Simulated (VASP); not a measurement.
Set up this calculation in VASP 6.6.1, as the native input.

- Task: single point
- Functional: PBE
- Potentials or basis: VASP PAW PBE potentials, release 64 (Nb_sv)
- Cutoff: 500 eV
- k mesh: 18 × 18 × 18
- Occupations: gaussian, width 0.1 eV
- Spin: no spin polarisation
- Dipole correction: no
- Further INCAR settings: ALGO = Normal; EDIFF = 1e-06; NBANDS = 12

The structure of Nb lies in POSCAR:

```
Nb
1.0
   -1.6555335919      1.6555335919      1.6555335919
    1.6555335919     -1.6555335919      1.6555335919
    1.6555335919      1.6555335919     -1.6555335919
Nb
1
Direct
    0.0000000000      0.0000000000      0.0000000000
```

These files were run (other wordings do the same):

INCAR

```
SYSTEM = Nb
  PREC = Accurate
  ENCUT = 500
  EDIFF = 1E-6
  ISMEAR = 0
  SIGMA = 0.1
  LREAL = .FALSE.
  LASPH = .TRUE.
  NELM = 120
  ALGO = Normal
  ISIF = 2
  LWAVE = .FALSE.
  LCHARG = .FALSE.
  GGA = PE
  NBANDS = 12
  GGA_COMPAT = .FALSE.
```

KPOINTS

```
regular mesh
0
G
  18 18 18
  0 0 0
```

Potentials or basis: VASP PAW PBE potentials, release 64 (Nb_sv).

Run with:

```console
$ cat potpaw_PBE.64/Nb_sv/POTCAR > POTCAR
$ mpirun -np 1 vasp_std > vasp.out
```

It gave:

```
Pressure               : -0.4 GPa
Band gap on the k mesh : zero (an odd number of electrons rules out a gap without spin polarisation)
```

Run time: 38 s on 1 thread of Intel(R) Xeon(R) Processor (Emerald Rapids), with other jobs on the host, peak memory 0.16 GiB.
